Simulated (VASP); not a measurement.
## Cu: single point with PBE

Crystal: Cu.

```
Cu
1.0
     0.00000    0.00000    4.21237
     0.00000    4.43686    0.00000
    -3.84243   -2.21843    0.00000
Cu
6
Direct
  0.25000 0.66667 0.66667
  0.25000 0.33333 0.00000
  0.25000 0.00000 0.33333
  0.75000 0.33333 0.33333
  0.75000 0.00000 0.66667
  0.75000 0.66667 0.00000
```

This isn't the form of Cu at room conditions, which is fcc.

```json
{
  "Program": "VASP 6.6.1",
  "Task": "single point",
  "Functional": "PBE",
  "Potentials or basis": "VASP PAW PBE potentials, release 64 (Cu)",
  "Cutoff": "520 eV",
  "k mesh": "8 × 12 × 12",
  "Occupations": "gaussian, width 0.1 eV",
  "Spin": "no spin polarisation"
}
```

* Pressure: 0.7 GPa
* Band gap on the k mesh: zero (bands 33 and 34 overlap by 5.32 eV)

Levels at points of the mesh, in eV from the Fermi level:
```csv
k point,band 31,band 32,band 33,band 34,band 35,band 36
"(0.00, 0.00, 0.00)",-1.70,-1.01,3.04,3.04,3.41,3.41
"(0.50, 0.00, 0.00)",-1.67,-1.67,4.07,4.07,4.07,4.07
"(0.00, 0.50, 0.00)",-1.58,-1.51,0.03,1.57,3.55,3.55
"(0.50, 0.50, 0.00)",-1.25,-1.25,-1.25,-1.25,0.53,0.53
```

Run time: 2.7 min on 1 thread of Intel(R) Xeon(R) Platinum 8488C (Sapphire Rapids), on a shared host, peak memory 0.33 GiB.
